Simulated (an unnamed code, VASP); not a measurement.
One calculation of AlN, two programs

```
Al N
1.0
     3.11383    0.00000    0.00000
    -1.55691    2.69665    0.00000
     0.00000    0.00000    4.98355
Al N
2 2
Direct
  0.66667 0.33333 0.49901
  0.33333 0.66667 0.99901
  0.66667 0.33333 0.88099
  0.33333 0.66667 0.38099
```

Alike in both runs: functional PBEsol; k mesh 9 × 9 × 6; occupations gaussian, width 0.02 eV; no spin polarisation.

The unnamed code relaxed the structure, and its values are those at the end. VASP's run is a single point on that final structure, the one shown.

```csv
,VASP,unnamed code
version,VASP 6.6.1,unnamed code
potentials or method,"VASP PAW PBE potentials, release 64 (Al, N)","scalar-relativistic, plane waves, PAW"
plane-wave cutoff (eV),600,420
valence electrons in the cell,16,16
```

VASP gave:

- gap on the k mesh at the Fermi level (eV): 4.11
- least direct gap on the mesh (eV): 4.11
- pressure (GPa): -0.2

Estimate the unnamed code's values.

gap on the k mesh at the Fermi level (eV): 4.09; least direct gap on the mesh (eV): 4.09; pressure (GPa): 0.0.

VASP's potentials were made for PBE, not for PBEsol.

Cost of the runs:

|  | unnamed code | VASP |
| --- | --- | --- |
| wall time | 17 s | not given |
| run on | 4 threads | 1 core |
| processor | Intel Xeon at 2.7 GHz | Intel Xeon 8259CL |
| launch command | `dft run input.yaml --threads 4 --pin off --max-ram 6144MiB --backend cpu --events-out ev --progress --plain --runs-dir out` | `mpirun -np 1 vasp_std > vasp.out` |

Each run was timed once on a shared host, so it is rough. The unnamed code's time covers its whole relaxation, of 8 steps. The unnamed code was a development build. These times show the scale of the cost.
